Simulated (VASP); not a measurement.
# CuCl in VASP: notebook

The runs below take CuCl through single point, with PBE, r2SCAN.

Program: VASP 6.6.1. These are calculated values, not measurements. Logs are shortened: lines on timing, memory, paths and dates and some standing lists are left out, and cuts for length are marked.

**1. The cell of the first run**

Symmetry: F-43m, No. 216, cubic system. Conventional cell: a = 5.158 Å, b = 5.158 Å, c = 5.158 Å, α = 90.00°, β = 90.00°, γ = 90.00°. Cu (site symmetry -43m) has 4 Cl at 2.23 Å within 3.0 Å. Within 3.0 Å of Cl (site symmetry -43m) lie 4 Cu at 2.23 Å.

**2. Single point, PBE (strain -3.7%)**

INCAR reads:

```
ALGO = Normal ; EDIFF = 1E-6
ENCUT = 600 ; GGA = PE
GGA_COMPAT = F ; ISIF = 2
ISMEAR = -1 ; LASPH = T
LCHARG = F ; LREAL = F
LWAVE = F ; NBANDS = 16
NELM = 120 ; PREC = Accurate
SIGMA = 0.02
```

KPOINTS reads:

```
k-points
0
Gamma
  8 8 8
```

POSCAR reads:

```
CuCl
1.0
    0.0000000000      2.5791064497      2.5791064497
    2.5791064497      0.0000000000      2.5791064497
    2.5791064497      2.5791064497      0.0000000000
Cu Cl
1 1
Direct
    0.0000000000      0.0000000000      0.0000000000
    0.2500000000      0.2500000000      0.2500000000
```

Potentials or basis: VASP PAW PBE potentials, release 64 (Cu, Cl).

Run with:

```console
$ cat potpaw_PBE.64/Cu/POTCAR potpaw_PBE.64/Cl/POTCAR > POTCAR
$ mpirun -np 1 vasp_std > vasp.out
```

OUTCAR:

```text
EDIFF = 1E-6
   ENCUT = 600
   GGA = PE
   ISIF = 2
   ISMEAR = -1
   LASPH = T
   LREAL = F
   NELM = 120
   PREC = Accurate

 ion  position               nearest neighbor table
   1  0.000  0.000  0.000-   2 2.23   2 2.23   2 2.23   2 2.23
   2  0.250  0.250  0.250-   1 2.23   1 2.23   1 2.23   1 2.23

  LATTYP: Found a face centered cubic cell.
 ALAT       =     5.1582128994

  Lattice vectors:

 A1 = (   0.0000000000,   2.5791064497,   2.5791064497)
 A2 = (   2.5791064497,   0.0000000000,   2.5791064497)
 A3 = (   2.5791064497,   2.5791064497,   0.0000000000)

Analysis of symmetry for initial positions (statically):
=====================================================================
 Subroutine PRICEL returns:
 Original cell was already a primitive cell.

 Routine SETGRP: Setting up the symmetry group for a
 face centered cubic supercell.

 Subroutine GETGRP returns: Found 24 space group operations
 (whereof 24 operations were pure point group operations)
 out of a pool of 48 trial point group operations.

The static configuration has the point symmetry T_d .

Analysis of symmetry for dynamics (positions and initial velocities):
=====================================================================
 Subroutine PRICEL returns:
 Original cell was already a primitive cell.

 Routine SETGRP: Setting up the symmetry group for a
 face centered cubic supercell.

 Subroutine GETGRP returns: Found 24 space group operations
 (whereof 24 operations were pure point group operations)
 out of a pool of 48 trial point group operations.

The dynamic configuration has the point symmetry T_d .

 Subroutine INISYM returns: Found 24 space group operations
 (whereof 24 operations are pure point group operations),
 and found     1 'primitive' translations

----------------------------------------------------------------------------------------

                                     Primitive cell

  volume of cell :      34.3113

  direct lattice vectors                    reciprocal lattice vectors
     0.000000000  2.579106450  2.579106450    -0.193865593  0.193865593  0.193865593
     2.579106450  0.000000000  2.579106450     0.193865593 -0.193865593  0.193865593
     2.579106450  2.579106450  0.000000000     0.193865593  0.193865593 -0.193865593

  length of vectors
     3.647407320  3.647407320  3.647407320     0.335785056  0.335785056  0.335785056

  position of ions in fractional coordinates (direct lattice)
     0.000000000  0.000000000  0.000000000
     0.250000000  0.250000000  0.250000000

  ion indices of the primitive-cell ions
   primitive index   ion index
                 1           1
                 2           2

----------------------------------------------------------------------------------------

 KPOINTS: k-points

Automatic generation of k-mesh.
 Grid dimensions read from file:
 generate k-points for:    8    8    8

 Generating k-lattice:

  Cartesian coordinates                     Fractional coordinates (reciprocal lattice)
    -0.024233199  0.024233199  0.024233199     0.125000000  0.000000000  0.000000000
     0.024233199 -0.024233199  0.024233199     0.000000000  0.125000000  0.000000000
     0.024233199  0.024233199 -0.024233199     0.000000000  0.000000000  0.125000000

  Length of vectors
     0.041973132  0.041973132  0.041973132

  Shift w.r.t. Gamma in fractional coordinates (k-lattice)
     0.000000000  0.000000000  0.000000000

 Subroutine IBZKPT returns following result:
 ===========================================

 Found     29 irreducible k-points:

 Following reciprocal coordinates:
            Coordinates               Weight
  0.000000  0.000000  0.000000      1.000000
  0.125000  0.000000  0.000000      8.000000
  0.250000  0.000000  0.000000      8.000000
  0.375000  0.000000  0.000000      8.000000
  0.500000  0.000000  0.000000      4.000000
  0.125000  0.125000  0.000000      6.000000
[... 16 lines left out ...]
  0.500000  0.250000  0.125000     48.000000
 -0.375000  0.250000  0.125000     24.000000
 [... further k-points ...]
   k-points           NKPTS =     29   k-points in BZ     NKDIM =     29   number of bands    NBANDS=     16
   number of dos      NEDOS =    301   number of ions     NIONS =      2
   total plane-waves  NPLWV =  27000
   dimension x,y,z NGX =    30 NGY =   30 NGZ =   30
   dimension x,y,z NGXF=    60 NGYF=   60 NGZF=   60
   ions per type =               1   1
   NGX,Y,Z   is equivalent  to a cutoff of  13.67, 13.67, 13.67 a.u.
   NGXF,Y,Z  is equivalent  to a cutoff of  27.35, 27.35, 27.35 a.u.
 SYSTEM =  unknown system
   PREC   = accura    normal or accurate (medium, high low for compatibility)
   ISTART =      0    job   : 0-new  1-cont  2-samecut
   ICHARG =      2    charge: 1-file 2-atom 10-const
   ISPIN  =      1    spin polarized calculation?
   LNONCOLLINEAR =      F non collinear calculations
   LSORBIT =      F    spin-orbit coupling
   LASPH  =      T    aspherical Exc in radial PAW
   ENCUT  =  600.0 eV  44.10 Ry    6.64 a.u.   7.28  7.28  7.28*2*pi/ulx,y,z
   NELM   =    120;   NELMIN=  2; NELMDL= -5     # of ELM steps
   EDIFF  = 0.1E-05   stopping-criterion for ELM
   LREAL  =      F    real-space projection
   EDIFFG = 0.1E-04   stopping-criterion for IOM
   NSW    =      0    number of steps for IOM
   IBRION =     -1    ionic relax: 0-MD 1-quasi-New 2-CG
   NFREE  =      0    steps in history (QN), initial steepest desc. (CG)
   ISIF   =      2    stress and relaxation
   ISYM   =      2    0-nonsym 1-usesym 2-fastsym
   POTIM  = 0.5000    time-step for ionic-motion
   TEBEG  =    0.0;   TEEND  =   0.0 temperature during run
   PSTRESS=    0.0 pullay stress
   NELECT =      18.0000    total number of electrons
   NUPDOWN=      -1.0000    fix difference up-down
   EMIN   =  10.00;   EMAX   =-10.00  energy-range for DOS
   EFERMI =   0.00;   METHOD = LEGACY
   ISMEAR =    -1;   SIGMA  =   0.02  broadening in eV -4-tet -1-fermi 0-gaus
   EFERMI_NEDOS =   21; number of points for ismear=-14 and -15
   IALGO  =     38    algorithm
   IMIX   =      4    mixing-type and parameters
     AMIX     =   0.40;   BMIX     =  1.00
     AMIX_MAG =   1.60;   BMIX_MAG =  1.00
  volume/ion in A,a.u.               =      17.16       115.77
  Fermi-wavevector in a.u.,A,eV,Ry     =   1.320342  2.495084 23.719073  1.743303
  Thomas-Fermi vector in A             =   2.450175
   LORBIT       =      0    0 simple, 1 ext, 2 COOP (PROOUT), +10 PAW based schemes
   GGA     = PE    functional components
   LHFCALC =     F    Hartree Fock is set to
   AEXX    =    0.0000 exact exchange contribution
   IVDW    =     0    specifies the selected vdW correction
   LEPSILON=     F    determine dielectric tensor
   LRPA    =     F    only Hartree local field effects (RPA)
 non-spin polarized calculation
  energy-cutoff  :      600.00
  volume of cell :       34.31
 maximum number of plane-waves:      1162
 NGX is ok and might be reduce to    30
   NGX = 15   NGY = 15   NGZ = 15

 number of electron      18.0000000 magnetization

 Free energy of the ion-electron system (eV)
  ---------------------------------------------------
  ext. energy  EPLUGINS =         0.00000000
  ---------------------------------------------------
  free energy    TOTEN  =        -6.17376945 eV

  energy without entropy =       -6.17376945  energy(sigma->0) =       -6.17376945

 E-fermi :   5.8121     XC(G=0): -10.1406

 val. band max:        5.4162581494   @ k =   0.0000   0.0000   0.0000
 cond. band min:       6.2733024488   @ k =   0.0000   0.0000   0.0000
 fundamental gap:      0.8570442993
 Fermi energy:         5.8121383498

 k-point     1 :       0.0000    0.0000    0.0000
  band No.  band energies     occupation
      1     -12.4394      2.00000
      2      -0.2164      2.00000
      3      -0.2164      2.00000
      4      -0.2164      2.00000
      5       3.3950      2.00000
      6       3.3950      2.00000
[... 8 lines left out ...]
     15      17.4227      0.00000
     16      19.0958      0.00000

 k-point     2 :       0.1250    0.0000    0.0000
  band No.  band energies     occupation
      1     -12.3537      2.00000
      2      -0.5422      2.00000
      3      -0.2052      2.00000
      4      -0.2052      2.00000
      5       3.3826      2.00000
      6       3.3826      2.00000
[... 8 lines left out ...]
     15      16.8361      0.00000
     16      19.2540      0.00000

 k-point     3 :       0.2500    0.0000    0.0000
  band No.  band energies     occupation
      1     -12.1360      2.00000
      2      -1.2473      2.00000
      3      -0.1818      2.00000
      4      -0.1818      2.00000
      5       3.3825      2.00000
      6       3.3825      2.00000
[... 8 lines left out ...]
     15      16.6069      0.00000
     16      18.2998      0.00000

 k-point     4 :       0.3750    0.0000    0.0000
  band No.  band energies     occupation
      1     -11.9010      2.00000
      2      -1.8856      2.00000
      3      -0.1643      2.00000
      4      -0.1643      2.00000
      5       3.4396      2.00000
      6       3.4396      2.00000
[... 8 lines left out ...]
     15      17.6806      0.00000
     16      17.9005      0.00000
[... 324 lines left out ...]
 k-point    22 :       0.3750    0.2500    0.1250
  band No.  band energies     occupation
      1     -11.9700      2.00000
      2      -1.4254      2.00000
      3      -0.4135      2.00000
      4      -0.1880      2.00000
      5       3.2325      2.00000
      6       3.5060      2.00000
[... 8 lines left out ...]
     15      18.2435      0.00000
     16      21.1089      0.00000

 k-point    23 :       0.5000    0.2500    0.1250
  band No.  band energies     occupation
      1     -11.7778      2.00000
      2      -1.6983      2.00000
      3      -0.6313      2.00000
      4      -0.1931      2.00000
      5       3.2851      2.00000
      6       3.4506      2.00000
[... 8 lines left out ...]
     15      19.4225      0.00000
     16      19.9649      0.00000

 k-point    24 :      -0.3750    0.2500    0.1250
  band No.  band energies     occupation
      1     -11.6947      2.00000
      2      -1.8012      2.00000
      3      -0.7322      2.00000
      4      -0.2031      2.00000
      5       3.2585      2.00000
      6       3.4253      2.00000
[... 8 lines left out ...]
     15      18.7821      0.00000
     16      19.8587      0.00000

 [... further k-points ...]

------------------------ aborting loop because EDIFF is reached ----------------------------------------

  FORCE on cell =-STRESS in cart. coord.  units (eV):
  Direction    XX          YY          ZZ          XY          YZ          ZX
  --------------------------------------------------------------------------------------
  -------------------------------------------------------------------------------------
  Total        2.3678940      2.3678940      2.3678940      0.0000000      0.0000000      0.0000000
  in kB      110.5694244    110.5694244    110.5694244      0.0000000      0.0000000      0.0000000
  external PRESSURE =     110.5694244 kB  Pullay stress =       0.0000000 kB

 VOLUME and BASIS-vectors are now :
 -----------------------------------------------------------------------------
  energy-cutoff  :      600.00
  volume of cell :       34.31
      direct lattice vectors                 reciprocal lattice vectors
     0.000000000  2.579106450  2.579106450    -0.193865593  0.193865593  0.193865593
     2.579106450  0.000000000  2.579106450     0.193865593 -0.193865593  0.193865593
     2.579106450  2.579106450  0.000000000     0.193865593  0.193865593 -0.193865593

 POSITION                                       TOTAL-FORCE (eV/Angst)
 -----------------------------------------------------------------------------------
      0.00000      0.00000      0.00000         0.000000     -0.000000      0.000000
      1.28955      1.28955      1.28955        -0.000000      0.000000     -0.000000
 -----------------------------------------------------------------------------------
    total drift:                               -0.000001     -0.000001     -0.000001

  FREE ENERGIE OF THE ION-ELECTRON SYSTEM (eV)
  ---------------------------------------------------
  free  energy   TOTEN  =        -6.1737694501 eV

  energy  without entropy=       -6.1737694501  energy(sigma->0) =       -6.17376945
```

Run time: 34 s. Hardware: 1 thread of Intel Xeon 8259CL, shared host; peak memory 0.17 GiB.

What came out:

| Quantity | Value |
| --- | --- |
| Free energy | -6.1738 eV |
| Pressure | 11.1 GPa |
| Band gap on the k mesh | 0.86 eV |

Caveat: the cell differs from its parent crystal (strain -3.7%); the cell stands under pressure.

**3. Single point, r2SCAN (strain -3.7%)**

POSCAR is that of step 2.

INCAR.step1 reads:

```
ALGO     = Normal         # electronic algorithm
EDIFF    = 1E-5           # SCF threshold, eV
ENCUT    = 660            # plane-wave cutoff, eV
GGA      = PE             # functional
GGA_COMPAT= F            
ISMEAR   = 0              # smearing method
LASPH    = T              # aspherical terms in the spheres
LCHARG   = F              # write CHGCAR
LREAL    = F              # projectors in reciprocal space
LWAVE    = T              # write WAVECAR
NBANDS   = 16             # bands
NELM     = 120            # most SCF steps
PREC     = Accurate       # precision mode
SIGMA    = 0.01           # smearing width, eV
```

INCAR.step2 reads:

```
ALGO     = Normal         # electronic algorithm
EDIFF    = 1E-6           # SCF threshold, eV
ENCUT    = 660            # plane-wave cutoff, eV
GGA_COMPAT= F            
ISIF     = 2              # what is computed and relaxed
ISMEAR   = 0              # smearing method
ISTART   = 1            
LASPH    = T              # aspherical terms in the spheres
LCHARG   = T              # write CHGCAR
LELF     = T              # ELF
LMIXTAU  = T            
LREAL    = F              # projectors in reciprocal space
LVHAR    = T            
LWAVE    = F              # write WAVECAR
METAGGA  = R2SCAN         # meta-GGA
NBANDS   = 16             # bands
NELM     = 120            # most SCF steps
PREC     = Accurate       # precision mode
SIGMA    = 0.01           # smearing width, eV
```

KPOINTS is that of step 2.

Potentials or basis: VASP PAW PBE potentials, release 64 (Cu, Cl).

Run with:

```console
$ cat potpaw_PBE.64/Cu/POTCAR potpaw_PBE.64/Cl/POTCAR > POTCAR
$ cp INCAR.step1 INCAR
$ mpirun -np 1 vasp_std > vasp.out
$ cp INCAR.step2 INCAR
$ mpirun -np 1 vasp_std > vasp.out
```

It took 1.8 min on 1 thread of Intel Xeon 8259CL, shared host; peak memory 0.19 GiB.

It converged, with:

| Item | Value |
| --- | --- |
| Free energy | -17.8664 eV |
| Pressure | 8.7 GPa |
| Band gap on the k mesh | 1.24 eV |

Levels at points of the mesh, in eV from the valence-band top:
```tsv
k point	band 5	band 6	band 7	band 8	band 9	band 10	band 11	band 12	band 13	band 14
(0.00, 0.00, 0.00)	-2.01	-2.01	0.00	0.00	0.00	1.24	7.16	7.16	7.16	12.47
(0.50, 0.00, 0.00)	-1.92	-1.92	-1.85	-0.78	-0.78	3.55	7.59	7.59	7.85	13.15
(0.50, 0.50, 0.00)	-2.23	-1.83	-1.76	-1.53	-1.53	3.58	5.02	10.20	12.74	12.74
```

Caveat: the cell differs from its parent crystal (strain -3.7%); the cell stands under pressure; the PAW data sets were made with another functional, which shifts forces and pressure a little.

**4. Single point, PBE (strain along [111] -2.1%)**

INCAR reads:

```
SYSTEM = CuCl
PREC = Accurate
ENCUT = 600
EDIFF = 1E-6
ISMEAR = -1
SIGMA = 0.02
LREAL = .False.
LASPH = .True.
NELM = 120
ALGO = Normal
ISIF = 2
LWAVE = .False.
LCHARG = .False.
GGA = PE
NBANDS = 16
GGA_COMPAT = .False.
```

KPOINTS reads:

```
regular mesh
0
Gamma
  8 8 8
  0 0 0
```

POSCAR reads:

```
CuCl
1.0
   -0.0376811703      2.6410750094      2.6410750094
    2.6410750094     -0.0376811703      2.6410750094
    2.6410750094      2.6410750094     -0.0376811703
Cu Cl
1 1
Direct
   -0.0025438671     -0.0025438671     -0.0025438671
    0.2525438671      0.2525438671      0.2525438671
```

Run with:

```console
$ cat potpaw_PBE.64/Cu/POTCAR potpaw_PBE.64/Cl/POTCAR > POTCAR
$ mpirun -np 1 vasp_std > vasp.out
```

It took 76 s on 1 thread of Intel Xeon 8259CL, shared host; peak memory 0.2 GiB.

It converged, with:

```
Free energy            : -6.3176 eV
Pressure               : 3.4 GPa
Band gap on the k mesh : 0.63 eV
```

Stress tensor (GPa, compression positive):
```
3.44 0.17 0.17
0.17 3.44 0.17
0.17 0.17 3.44
```

Levels at points of the mesh, in eV from the valence-band top:
| k point | band 7 | band 8 | band 9 | band 10 | band 11 | band 12 |
| --- | --- | --- | --- | --- | --- | --- |
| (0.00, 0.00, 0.00) | -0.06 | 0.00 | 0.00 | 0.63 | 6.63 | 6.63 |
| (0.50, 0.00, 0.00) | -1.53 | -0.70 | -0.61 | 3.02 | 6.95 | 7.23 |
| (0.50, 0.50, 0.00) | -1.46 | -1.25 | -1.24 | 3.37 | 4.57 | 9.02 |
| (0.50, 0.50, 0.50) | -1.48 | -0.60 | -0.60 | 2.86 | 7.02 | 7.02 |

Caveat: the cell differs from its parent crystal (strain along [111] -2.1%); the cell stands under pressure; semilocal functionals underestimate gaps, and a narrow one can read as zero.

**5. Summary**

| level | cell | cutoff (eV) | smearing | gap on the mesh (eV) | pressure (GPa) |
| --- | --- | --- | --- | --- | --- |
| PBE | a = 3.647 Å, angles 60.0°, 2 atoms, strain -3.7% | 600 | fermi-dirac 0.02 eV | 0.86 | 11.1 |
| r2SCAN | a = 3.647 Å, angles 60.0°, 2 atoms, strain -3.7% | 660 | gaussian 0.01 eV | 1.24 | 8.7 |
| PBE | a = 3.735 Å, angles 60.9°, 2 atoms, strain along [111] -2.1% | 600 | fermi-dirac 0.02 eV | 0.63 | 3.4 |

Alike in all rows: task single point; potentials or basis VASP PAW PBE potentials, release 64 (Cu, Cl); no spin polarisation; k mesh 8 × 8 × 8.

Caveats: the cell stands under pressure; the PAW data sets were made with another functional, which shifts forces and pressure a little (at least some runs); semilocal functionals underestimate gaps, and a narrow one can read as zero (at least some runs).

Absolute energies hang on the potentials; compare differences alone.
